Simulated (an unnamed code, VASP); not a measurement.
ZrS2 in VASP and in the unnamed code

The input POSCAR:

```
ZrS2
1.0
    3.5274231216      0.0000000000      0.0000000000
   -1.7637115608      3.0548380332      0.0000000000
    0.0000000000      0.0000000000      5.9612425643
Zr S
1 2
Direct
    0.0000000000      0.0000000000      0.0000000000
    0.3333333333      0.6666666667      0.2531680491
    0.6666666667      0.3333333333      0.7468319509
```

Contents of INCAR.step1:

```
SYSTEM = ZrS2
PREC = Accurate
ENCUT = 400
EDIFF = 1E-5
ISMEAR = 0
SIGMA = 0.01
LREAL = .FALSE.
LASPH = .TRUE.
NELM = 120
ALGO = Normal
ISIF = 2
LWAVE = .TRUE.
LCHARG = .FALSE.
GGA = PE
NBANDS = 19
GGA_COMPAT = .FALSE.
```

File INCAR.step2:

```
SYSTEM = ZrS2
PREC = Accurate
ENCUT = 400
EDIFF = 1E-6
ISMEAR = 0
SIGMA = 0.01
LREAL = .FALSE.
LASPH = .TRUE.
NELM = 120
ALGO = Normal
ISIF = 2
LWAVE = .FALSE.
LCHARG = .FALSE.
GGA = PE
LHFCALC = .TRUE.
HFSCREEN = 0.2079
PRECFOCK = Normal
ISTART = 1
NBANDS = 19
GGA_COMPAT = .FALSE.
```

Contents of KPOINTS:

```
regular mesh
0
G
  6 6 4
  0 0 0
```

Input for the unnamed code:

```yaml
crystal:
  lattice:
    - [3.5274231216, 0.0, 0.0]
    - [-1.7637115608, 3.0548380332, 0.0]
    - [0.0, 0.0, 5.9612425643]
  atoms:
    - { symbol: Zr, position: [0.0, 0.0, 0.0] }
    - { symbol: S, position: [0.3333333333, 0.6666666667, 0.2531680491] }
    - { symbol: S, position: [0.6666666667, 0.3333333333, 0.7468319509] }
kpoints:
  mp_grid: { grid: [6, 6, 4] }
  band_path:
    path:
      - [0.0, 0.0, 0.0]
      - [0.5, 0.0, 0.0]
      - [0.3333333333, 0.3333333333, 0.0]
      - [0.0, 0.0, 0.5]
      - [0.5, 0.0, 0.5]
      - [0.3333333333, 0.3333333333, 0.5]
      - [0.0, 0.5, 0.5]
    npoints: 1
hamiltonian:
  xc: hse06
scf:
  occupations: { method: fixed }
  n_extra_bands: 4
output:
  forces: true
  stress: true
  eigenvalues: true
  write_density: true
  write_potential: true
  elf: true
  volumetric_format: npy
```

Change from the starting cell: epitaxial_xy strain -4.0%.

Alike in both runs: task single point; functional HSE06; k mesh 6 × 6 × 4; no spin polarisation.

```csv
,VASP,unnamed code
version,VASP 6.6.1,unnamed code
potentials or method,"VASP PAW PBE potentials, release 64 (Zr_sv, S)","plane waves, PAW"
plane-wave cutoff (eV),400,420
occupations,"gaussian, width 0.01 eV",fixed
valence electrons in the cell,24,24
```

|  | VASP | unnamed code | unnamed code less VASP |
| --- | --- | --- | --- |
| gap on the k mesh at the Fermi level (eV) | 1.21 | 1.22 | +0.008 |
| pressure (GPa) | 5.0 | 5.2 | +0.13 |
| traceless stress, the component that is largest in VASP (GPa) | -4.80 | -4.85 | -0.044 |
| rms of the force components (eV/Å) | 0.098 | 0.099 | +0.0014 |

Atom by atom the forces differ by 0.001 eV/Å (rms over components). The unnamed code's warnings: stress exchange threshold loose, stress scf threshold loose.

Run times:

- unnamed code: 23 s of wall time on 1 NVIDIA H100 GPU, with 2 threads of an AMD EPYC 7R13 (Zen 3).

Each time is that of a single run on a host shared with other jobs, which can slow it. A time includes anything else that the run computed. The unnamed code was a development build.
